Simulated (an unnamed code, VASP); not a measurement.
## One calculation of Pd, two programs

The input INCAR:

```
ALGO = Normal
EDIFF = 1E-6
ENCUT = 500
GGA_COMPAT = F
ISIF = 2
ISMEAR = -1
ISPIN = 2
LASPH = T
LCHARG = F
LMAXMIX = 4
LORBIT = 11
LREAL = F
LWAVE = F
MAGMOM = 0.6 0.6 0.6 0.6
NBANDS = 32
NELM = 200
PREC = Accurate
SIGMA = 0.08
```

Contents of KPOINTS:

```
k-points
0
Gamma
  12 12 3
```

File POSCAR:

```
Pd
1.0
    2.7625616691      0.0000000000      0.0000000000
   -1.3812808346      2.3924485850      0.0000000000
    0.0000000000      0.0000000000      9.1183940900
Pd
4
Direct
    0.0000000000      0.0000000000      0.0000000000
    0.3333333333      0.6666666667      0.2500000000
    0.0000000000      0.0000000000      0.5000000000
    0.6666666667      0.3333333333      0.7500000000
```

Input for the unnamed code:

```yaml
crystal:
  lattice:
    - [2.7625616691, 0.0, 0.0]
    - [-1.3812808346, 2.392448585, 0.0]
    - [0.0, 0.0, 9.11839409]
  atoms:
    - { symbol: Pd, position: [0.0, 0.0, 0.0], spin: 0.6 }
    - { symbol: Pd, position: [0.3333333333, 0.6666666667, 0.25], spin: 0.6 }
    - { symbol: Pd, position: [0.0, 0.0, 0.5], spin: 0.6 }
    - { symbol: Pd, position: [0.6666666667, 0.3333333333, 0.75], spin: 0.6 }
magnetization:
  spin_polarized: true
kpoints:
  mp_grid: { grid: [12, 12, 3] }
scf:
  occupations: { method: fermi_dirac, width: 0.08 }
  lower_state_search: "off"
hamiltonian:
  xc: lda
  pseudopotentials: { kind: paw }
output:
  forces: true
  stress: true
  eigenvalues: true
```

Alike in both runs: task single point; functional LDA; k mesh 12 × 12 × 3; occupations fermi-dirac, width 0.08 eV; collinear spin.

|  | VASP | unnamed code |
| --- | --- | --- |
| version | VASP 6.6.1 | unnamed code |
| potentials or method | VASP PAW LDA potentials, release 64 (Pd) | PAW with the unnamed code's default frozen-core files, scalar-relativistic |
| plane-wave cutoff (eV) | 500 | 420 |
| valence electrons in the cell | 40 | 72 |

The unnamed code gave:

```
pressure (GPa)                                                : -11.5
traceless stress, the component that is largest in VASP (GPa) : -0.10
net moment per atom (μB)                                      : 0.00
```

Task: What did VASP give for the same quantities?

Result: Pressure (GPa): -11.3; traceless stress, the component that is largest in VASP (GPa): -0.14; net moment per atom (μB): 0.00.

LDA's correlation is that of Perdew and Zunger in VASP and of Perdew and Wang (1992) in the unnamed code. VASP's potentials hold 40 valence electrons a cell and the unnamed code's 72, so a difference there can come from the potentials and not from the codes. The unnamed code's warnings: seeded moment not kept.

Cost of the runs:

|  | unnamed code | VASP |
| --- | --- | --- |
| wall time | 8.7 s | not given |
| run on | 2 threads | 1 core |
| processor | Arm Neoverse V2 | Intel Xeon 8259CL |
| launch command | `dft run input.yaml --threads 2 --pin off --max-ram 6144MiB --backend cpu --events-out ev --progress --plain --runs-dir out` | `mpirun -np 1 vasp_std > vasp.out` |

Each run was timed once on a shared host, so it is rough. A run may also have computed things that aren't shown. The unnamed code was a development build. These times show the scale of the cost.
